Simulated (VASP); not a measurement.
Write the native input for VASP 6.6.1 that does the following.

```
Task                   : single point
Functional             : PBE
Potentials or basis    : VASP PAW PBE potentials, release 64 (Mg, Ga_d, O)
Cutoff                 : 600 eV
k mesh                 : 2 × 3 × 3
Occupations            : gaussian, width 0.15 eV
Spin                   : no spin polarisation
Dipole correction      : no
Further INCAR settings : ALGO = Normal; EDIFF = 1e-06; NBANDS = 28
```

The structure of MgGa2O2 lies in POSCAR:

```
MgGa2O2
1.0
    5.5161349306      0.0000000000      0.0000000000
    0.0000000000      2.7935100821      2.8207969174
    0.0000000000     -2.7935100821      2.8207969174
Mg Ga O
1 2 2
Direct
    0.5000000000      0.4533471289      0.4533471289
    0.0000000000      0.9389401099      0.9389401099
    0.5000000000     -0.0470584112     -0.0470584112
    0.1387028639      0.5805519912      0.5805519912
    0.8612971361      0.5805519912      0.5805519912
```

The cell was generated, and may not be a known phase.

These files were run (other wordings do the same):

INCAR

```
  ALGO = Normal
  EDIFF = 1E-6
  ENCUT = 600
  GGA = PE
  GGA_COMPAT = F
  ISIF = 2
  ISMEAR = 0
  LASPH = T
  LCHARG = F
  LREAL = F
  LWAVE = F
  NBANDS = 28
  NELM = 120
  PREC = Accurate
  SIGMA = 0.15
```

KPOINTS

```
k-points
0
Gamma
  2 3 3
```

Potentials or basis: VASP PAW PBE potentials, release 64 (Mg, Ga_d, O).

Run with:

```sh
$ cat potpaw_PBE.64/Mg/POTCAR potpaw_PBE.64/Ga_d/POTCAR potpaw_PBE.64/O/POTCAR > POTCAR
$ mpirun -np 1 vasp_std > vasp.out
```

Results of the run:

```
Pressure               : 0.1 GPa
Largest force          : 0.169 eV/Å
Band gap on the k mesh : zero (bands 20 and 21 overlap by 0.94 eV)
```

Caveat: the k points lie up to 0.57 Å⁻¹ apart, too coarse for converged energies and pressures of a metal.

Run time: 34 s on 1 thread of Intel(R) Xeon(R) Processor (Emerald Rapids), with other jobs on the host, peak memory 0.22 GiB.
